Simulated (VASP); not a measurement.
# CaAlSiH (P3m1) in VASP: notebook

CaAlSiH is run at these levels: LDA; tasks: single point.

All numbers are computed with VASP 6.6.1; they aren't measurements. Logs are shortened: lines on timing, memory, paths and dates and some standing lists are left out, and cuts for length are marked.

### Step 1. The cell of the first run

The structure is trigonal, space group P3m1 (No. 156). Conventional cell: a = 4.090 Å, b = 4.090 Å, c = 4.458 Å, α = 90.00°, β = 90.00°, γ = 120.00°. Ca (site symmetry 3m) has 3 H at 2.38 Å and 3 Si at 3.07 Å and 3 Al at 3.12 Å within 3.2 Å. Within 2.3 Å of Al (site symmetry 3m) lie 1 H at 1.76 Å. Si (site symmetry 3m) has 3 Al at 2.40 Å and 6 Ca at 3.07 to 3.43 Å and 6 H at 3.24 to 3.26 Å within 3.5 Å. Within 2.4 Å of H (site symmetry 3m) lie 1 Al at 1.76 Å and 3 Ca at 2.38 Å.

### Step 2. Single point, LDA

The input, INCAR:

```
SYSTEM = CaAlSiH
ALGO = Normal ; EDIFF = 1E-6
ENCUT = 500 ; GGA = CA
GGA_COMPAT = .FALSE. ; ISIF = 2
ISMEAR = 0 ; LASPH = .TRUE.
LCHARG = .FALSE. ; LREAL = .FALSE.
LWAVE = .FALSE. ; NBANDS = 17
NELM = 120 ; PREC = Accurate
SIGMA = 0.03
```

The input, KPOINTS:

```
k-points
0
G
  9 9 8
  0 0 0
```

The input, POSCAR:

```
CaAlSiH
1.0
    4.0895539121      0.0000000000      0.0000000000
   -2.0447769561      3.5416575780      0.0000000000
    0.0000000000      0.0000000000      4.4575778630
Ca Al Si H
1 1 1 1
Direct
    1.0000000000      0.0000000000      0.0070869358
    0.6666666667      0.3333333333      0.4641972688
    0.3333333333      0.6666666667      0.5658519479
    0.6666666667      0.3333333333      0.0695638475
```

Potentials or basis: VASP PAW LDA potentials, release 64 (Ca_sv, Al, Si, H).

Started as:

```console
cat potpaw_LDA.64/Ca_sv/POTCAR potpaw_LDA.64/Al/POTCAR potpaw_LDA.64/Si/POTCAR potpaw_LDA.64/H/POTCAR > POTCAR
mpirun -np 1 vasp_std > vasp.out
```

OUTCAR:

```text
SYSTEM = CaAlSiH
   EDIFF = 1E-6
   ENCUT = 500
   GGA = CA
   ISIF = 2
   ISMEAR = 0
   LASPH = .TRUE.
   LREAL = .FALSE.
   NELM = 120
   PREC = Accurate

 ion  position               nearest neighbor table
   1  0.000  0.000  0.007-   3 3.07   3 3.07   3 3.07   2 3.12   2 3.12   2 3.12
   2  0.667  0.333  0.464-   4 1.76   3 2.40   3 2.40   3 2.40   1 3.12   1 3.12   1 3.12
   3  0.333  0.667  0.566-   2 2.40   2 2.40   2 2.40   1 3.07   1 3.07   1 3.07
   4  0.667  0.333  0.070-   2 1.76

  LATTYP: Found a hexagonal cell.
 ALAT       =     4.0895539121
 C/A-ratio  =     1.0899912212

  Lattice vectors:

 A1 = (   4.0895539121,   0.0000000000,   0.0000000000)
 A2 = (  -2.0447769561,   3.5416575780,   0.0000000000)
 A3 = (   0.0000000000,   0.0000000000,   4.4575778630)

Analysis of symmetry for initial positions (statically):
=====================================================================
 Subroutine PRICEL returns:
 Original cell was already a primitive cell.

 Routine SETGRP: Setting up the symmetry group for a
 hexagonal supercell.

 Subroutine GETGRP returns: Found  6 space group operations
 (whereof  6 operations were pure point group operations)
 out of a pool of 24 trial point group operations.

The static configuration has the point symmetry C_3v.

Analysis of symmetry for dynamics (positions and initial velocities):
=====================================================================
 Subroutine PRICEL returns:
 Original cell was already a primitive cell.

 Routine SETGRP: Setting up the symmetry group for a
 hexagonal supercell.

 Subroutine GETGRP returns: Found  6 space group operations
 (whereof  6 operations were pure point group operations)
 out of a pool of 24 trial point group operations.

The dynamic configuration has the point symmetry C_3v.

 Subroutine INISYM returns: Found  6 space group operations
 (whereof  6 operations are pure point group operations),
 and found     1 'primitive' translations

----------------------------------------------------------------------------------------

                                     Primitive cell

  volume of cell :      64.5627

  direct lattice vectors                    reciprocal lattice vectors
     4.089553912  0.000000000  0.000000000     0.244525447  0.141176833  0.000000000
    -2.044776956  3.541657578  0.000000000     0.000000000  0.282353666  0.000000000
     0.000000000  0.000000000  4.457577863     0.000000000  0.000000000  0.224337080

  length of vectors
     4.089553912  4.089553912  4.457577863     0.282353666  0.282353666  0.224337080

  position of ions in fractional coordinates (direct lattice)
     0.000000000  0.000000000  0.007086936
     0.666666667  0.333333333  0.464197269
     0.333333333  0.666666667  0.565851948
     0.666666667  0.333333333  0.069563847

  ion indices of the primitive-cell ions
   primitive index   ion index
                 1           1
                 2           2
                 3           3
                 4           4

----------------------------------------------------------------------------------------

 KPOINTS: k-points

Automatic generation of k-mesh.
 Grid dimensions read from file:
 generate k-points for:    9    9    8

 Generating k-lattice:

  Cartesian coordinates                     Fractional coordinates (reciprocal lattice)
     0.027169494  0.015686315  0.000000000     0.111111111  0.000000000  0.000000000
     0.000000000  0.031372630  0.000000000     0.000000000  0.111111111  0.000000000
     0.000000000  0.000000000  0.028042135     0.000000000  0.000000000  0.125000000

  Length of vectors
     0.031372630  0.031372630  0.028042135

  Shift w.r.t. Gamma in fractional coordinates (k-lattice)
     0.000000000  0.000000000  0.000000000

 Subroutine IBZKPT returns following result:
 ===========================================

 Found     81 irreducible k-points:

 Following reciprocal coordinates:
            Coordinates               Weight
  0.000000  0.000000  0.000000      1.000000
  0.111111  0.000000  0.000000      6.000000
  0.222222  0.000000  0.000000      6.000000
  0.333333  0.000000  0.000000      6.000000
  0.444444  0.000000  0.000000      6.000000
  0.111111  0.111111  0.000000      6.000000
[... 16 lines left out ...]
  0.222222  0.111111  0.125000     12.000000
 -0.111111  0.333333  0.125000     12.000000
 [... further k-points ...]
   k-points           NKPTS =     81   k-points in BZ     NKDIM =     81   number of bands    NBANDS=     17
   number of dos      NEDOS =    301   number of ions     NIONS =      4
   total plane-waves  NPLWV =  32400
   dimension x,y,z NGX =    30 NGY =   30 NGZ =   36
   dimension x,y,z NGXF=    60 NGYF=   60 NGZF=   72
   ions per type =               1   1   1   1
   NGX,Y,Z   is equivalent  to a cutoff of  12.20, 12.20, 13.43 a.u.
   NGXF,Y,Z  is equivalent  to a cutoff of  24.39, 24.39, 26.85 a.u.
 SYSTEM =  CaAlSiH
   PREC   = accura    normal or accurate (medium, high low for compatibility)
   ISTART =      0    job   : 0-new  1-cont  2-samecut
   ICHARG =      2    charge: 1-file 2-atom 10-const
   ISPIN  =      1    spin polarized calculation?
   LNONCOLLINEAR =      F non collinear calculations
   LSORBIT =      F    spin-orbit coupling
   LASPH  =      T    aspherical Exc in radial PAW
   ENCUT  =  500.0 eV  36.75 Ry    6.06 a.u.   7.46  7.46  8.13*2*pi/ulx,y,z
   NELM   =    120;   NELMIN=  2; NELMDL= -5     # of ELM steps
   EDIFF  = 0.1E-05   stopping-criterion for ELM
   LREAL  =      F    real-space projection
[... 7 lines left out ...]
   TEBEG  =    0.0;   TEEND  =   0.0 temperature during run
   PSTRESS=    0.0 pullay stress
   NELECT =      18.0000    total number of electrons
   NUPDOWN=      -1.0000    fix difference up-down
   EMIN   =  10.00;   EMAX   =-10.00  energy-range for DOS
   EFERMI =   0.00;   METHOD = LEGACY
   ISMEAR =     0;   SIGMA  =   0.03  broadening in eV -4-tet -1-fermi 0-gaus
   EFERMI_NEDOS =   21; number of points for ismear=-14 and -15
   IALGO  =     38    algorithm
   IMIX   =      4    mixing-type and parameters
     AMIX     =   0.40;   BMIX     =  1.00
     AMIX_MAG =   1.60;   BMIX_MAG =  1.00
  volume/ion in A,a.u.               =      16.14       108.92
  Fermi-wavevector in a.u.,A,eV,Ry     =   1.069478  2.021020 15.562115  1.143783
  Thomas-Fermi vector in A             =   2.205159
   LORBIT       =      0    0 simple, 1 ext, 2 COOP (PROOUT), +10 PAW based schemes
   GGA     = CA    functional components
   LHFCALC =     F    Hartree Fock is set to
   AEXX    =    0.0000 exact exchange contribution
   IVDW    =     0    specifies the selected vdW correction
   LEPSILON=     F    determine dielectric tensor
   LRPA    =     F    only Hartree local field effects (RPA)
 non-spin polarized calculation
 Gauss-broadening in eV      SIGMA  =   0.03
  energy-cutoff  :      500.00
  volume of cell :       64.56
 maximum number of plane-waves:      1678
 NGX is ok and might be reduce to    30
   NGX = 15   NGY = 15   NGZ = 17

 number of electron      17.9999998 magnetization

 Free energy of the ion-electron system (eV)
  ---------------------------------------------------
  ext. energy  EPLUGINS =         0.00000000
  ---------------------------------------------------
  free energy    TOTEN  =       -17.67162939 eV

  energy without entropy =      -17.67162190  energy(sigma->0) =      -17.67162565

 E-fermi :   5.6293     XC(G=0):  -9.9542

 val. band max:        5.5862152256   @ k =   0.0000   0.0000   0.5000
 cond. band min:       5.6864354703   @ k =   0.0000   0.4444   0.2500
 fundamental gap:      0.1002202446
 Fermi energy:         5.6292781967

 k-point     1 :       0.0000    0.0000    0.0000
  band No.  band energies     occupation
      1     -35.0470      2.00000
      2     -16.4483      2.00000
      3     -16.3363      2.00000
      4     -16.3363      2.00000
      5      -4.9190      2.00000
      6       0.9926      2.00000
[... 9 lines left out ...]
     16       9.5018      0.00000
     17       9.7064      0.00000

 k-point     2 :       0.1111    0.0000    0.0000
  band No.  band energies     occupation
      1     -35.0461      2.00000
      2     -16.4465      2.00000
      3     -16.3491      2.00000
      4     -16.3389      2.00000
      5      -4.7778      2.00000
      6       0.8947      2.00000
[... 9 lines left out ...]
     16       9.7897      0.00000
     17      10.2118      0.00000

 k-point     3 :       0.2222    0.0000    0.0000
  band No.  band energies     occupation
      1     -35.0441      2.00000
      2     -16.4419      2.00000
      3     -16.3812      2.00000
      4     -16.3455      2.00000
      5      -4.3653      2.00000
      6       0.4494      2.00000
[... 9 lines left out ...]
     16      10.6208      0.00000
     17      10.6902      0.00000

 k-point     4 :       0.3333    0.0000    0.0000
  band No.  band energies     occupation
      1     -35.0418      2.00000
      2     -16.4368      2.00000
      3     -16.4172      2.00000
      4     -16.3530      2.00000
      5      -3.7185      2.00000
      6      -0.4419      2.00000
[... 9 lines left out ...]
     16      11.2620      0.00000
     17      11.7919      0.00000
[... 343 lines left out ...]
      1     -35.0446      2.00000
      2     -16.4486      2.00000
      3     -16.3698      2.00000
      4     -16.3442      2.00000
      5      -4.4162      2.00000
      6       0.4185      2.00000
[... 9 lines left out ...]
     16       9.9368      0.00000
     17      11.0136      0.00000

 k-point    23 :       0.2222    0.1111    0.1250
  band No.  band energies     occupation
      1     -35.0424      2.00000
      2     -16.4433      2.00000
      3     -16.4009      2.00000
      4     -16.3539      2.00000
      5      -3.8994      2.00000
      6      -0.0242      2.00000
[... 9 lines left out ...]
     16      10.6092      0.00000
     17      11.4003      0.00000

 k-point    24 :      -0.1111    0.3333    0.1250
  band No.  band energies     occupation
      1     -35.0424      2.00000
      2     -16.4433      2.00000
      3     -16.4009      2.00000
      4     -16.3539      2.00000
      5      -3.8938      2.00000
      6      -0.0784      2.00000
[... 9 lines left out ...]
     16      10.8706      0.00000
     17      11.5482      0.00000

 [... further k-points ...]
[... 5 lines left out ...]
  --------------------------------------------------------------------------------------
  -------------------------------------------------------------------------------------
  Total        0.0658152      0.0658152      0.0326547     -0.0000000     -0.0000000     -0.0000000
  in kB        1.6332603      1.6332603      0.8103535     -0.0000000     -0.0000000     -0.0000000
  external PRESSURE =       1.3589581 kB  Pullay stress =       0.0000000 kB

 VOLUME and BASIS-vectors are now :
 -----------------------------------------------------------------------------
  energy-cutoff  :      500.00
  volume of cell :       64.56
      direct lattice vectors                 reciprocal lattice vectors
     4.089553912  0.000000000  0.000000000     0.244525447  0.141176833  0.000000000
    -2.044776956  3.541657578  0.000000000     0.000000000  0.282353666  0.000000000
     0.000000000  0.000000000  4.457577863     0.000000000  0.000000000  0.224337080

 POSITION                                       TOTAL-FORCE (eV/Angst)
 -----------------------------------------------------------------------------------
      0.00000      0.00000      0.03159         0.000000      0.000000      0.002130
      2.04478      1.18055      2.06920         0.000000     -0.000000      0.006064
     -0.00000      2.36111      2.52233        -0.000000     -0.000000     -0.002468
      2.04478      1.18055      0.31009         0.000000     -0.000000     -0.005726
 -----------------------------------------------------------------------------------
    total drift:                                0.000000     -0.000000      0.000579

  FREE ENERGIE OF THE ION-ELECTRON SYSTEM (eV)
  ---------------------------------------------------
  free  energy   TOTEN  =       -17.6716293935 eV

  energy  without entropy=      -17.6716219027  energy(sigma->0) =      -17.67162565
```

Wall time 57 s (1 thread of Intel Xeon (Emerald Rapids), shared host); peak memory 0.23 GiB.

Results:

- Free energy: -17.6716 eV
- Pressure: 0.1 GPa
- Largest force: 0.006 eV/Å
- Band gap on the k mesh: 0.10 eV (least direct gap 0.97 eV)

Forces on the atoms (eV/Å):
```
Ca   0.000  0.000  0.002
Al   0.000  0.000  0.006
Si   0.000  0.000 -0.002
H    0.000  0.000 -0.006
```

### Step 3. Single point, LDA (atoms displaced along a vibrational mode, the cell strained)

The input, INCAR:

```
SYSTEM = CaAlSiH
ALGO     = Normal         ! electronic algorithm
EDIFF    = 1E-6           ! SCF threshold, eV
ENCUT    = 500            ! plane-wave cutoff, eV
GGA_COMPAT= .False.      
ISIF     = 2              ! what is computed and relaxed
ISMEAR   = 0              ! smearing method
LASPH    = .True.         ! aspherical terms in the spheres
LCHARG   = .False.        ! write CHGCAR
LREAL    = .False.        ! projectors in reciprocal space
LWAVE    = .False.        ! write WAVECAR
NBANDS   = 17             ! bands
NELM     = 120            ! most SCF steps
PREC     = Accurate       ! precision mode
SIGMA    = 0.03           ! smearing width, eV
```

The input, KPOINTS:

```
k-points
0
Gamma
  9 9 8
  0 0 0
```

The input, POSCAR:

```
CaAlSiH
1.0
    3.9873150643      0.0000000000      0.0000000000
   -1.9936575322      3.4531161385      0.0000000000
    0.0000000000      0.0000000000      4.3461384164
Ca Al Si H
1 1 1 1
Direct
    1.0000000000      0.0000000000      0.0144380808
    0.6666666667      0.3333333333      0.4671393426
    0.3333333333      0.6666666667      0.5525711928
    0.6666666667      0.3333333333      0.0685610103
```

Potentials or basis: VASP PAW LDA potentials, release 64 (Ca_sv, Al, Si, H).

Started as:

```console
cat potpaw_LDA.64/Ca_sv/POTCAR potpaw_LDA.64/Al/POTCAR potpaw_LDA.64/Si/POTCAR potpaw_LDA.64/H/POTCAR > POTCAR
mpirun -np 1 vasp_std > vasp.out
```

Wall time 2.1 min (1 thread of Intel Xeon 8481C, shared host); peak memory 0.22 GiB.

Results (log left out):

```
Free energy            : -17.5642 eV
Pressure               : 6.8 GPa
Largest force          : 0.305 eV/Å
Band gap on the k mesh : 0.12 eV (least direct gap 0.90 eV)
```

Forces in eV/Å, atoms in the order of the input:
```
Ca   0.000  0.000 -0.184
Al   0.000  0.000  0.107
Si   0.000  0.000  0.305
H    0.000  0.000 -0.228
```

Stress tensor (GPa, compression positive):
```
8.25 0.00 0.00
0.00 8.25 0.00
0.00 0.00 3.78
```

Levels at points of the mesh, in eV from the valence-band top:
| k point | band 7 | band 8 | band 9 | band 10 | band 11 | band 12 |
| --- | --- | --- | --- | --- | --- | --- |
| (0.00, 0.00, 0.00) | -2.08 | -1.49 | -1.49 | 1.27 | 2.28 | 2.28 |
| (0.00, 0.00, 0.50) | -0.86 | -0.86 | 0.00 | 0.90 | 0.90 | 1.79 |

Caveat: the cell differs from its parent crystal (atoms displaced along a vibrational mode, the cell strained); the cell stands under pressure. A k mesh can miss the band edges.

[end of part 1 of 2]
